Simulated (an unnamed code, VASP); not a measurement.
BaMg3H4: VASP beside the unnamed code

```
CELL_PARAMETERS angstrom
3.96554 0.00000 0.00000
-1.98277 3.43426 0.00000
0.00000 0.00000 10.02494
ATOMIC_POSITIONS crystal
Ba 0.00000 0.00000 0.68495
Mg 0.00000 0.00000 0.18587
Mg 0.33333 0.66667 0.40191
Mg 0.66667 0.33333 0.97591
H 0.00000 0.00000 0.98587
H 0.33333 0.66667 0.19403
H 0.00000 0.00000 0.37332
H 0.66667 0.33333 0.79320
```

Alike in both runs: task relaxation of cell and atoms; functional PBE; k mesh 6 × 6 × 2; occupations gaussian, width 0.1 eV; no spin polarisation.

|  | VASP | unnamed code |
| --- | --- | --- |
| version | VASP 6.6.1 | unnamed code |
| potentials or method | VASP PAW PBE potentials, release 64 (Ba_sv, Mg_sv, H) | scalar-relativistic, plane waves, PAW |
| plane-wave cutoff (eV) | 840 | 420 |
| valence electrons in the cell | 44 | 44 |

```tsv
	VASP	unnamed code	unnamed code less VASP
gap on the k mesh at the Fermi level, each at its own relaxed structure (eV)	none	none	-
relaxed volume (Å³/atom)	17.03	17.09	+0.066
relaxed length of the cell vector where the two differ most in proportion (Å)	10.354	10.122	-0.2315
```

A gap of «none» marks a metal or a gap that the smearing closes.

Spin-orbit coupling is off throughout.

Time and hardware:

- unnamed code: 22 s of wall time on 1 thread of an Intel Xeon at 2.7 GHz, started by `dft run input.yaml --threads 1 --pin off --max-ram 2560MiB --backend cpu --events-out ev --progress --plain --runs-dir out`.

Each time is that of a single run on a shared host, so it is rough. The unnamed code's time covers its whole relaxation, of 4 steps. The unnamed code was a development build. These times show the scale of the cost.
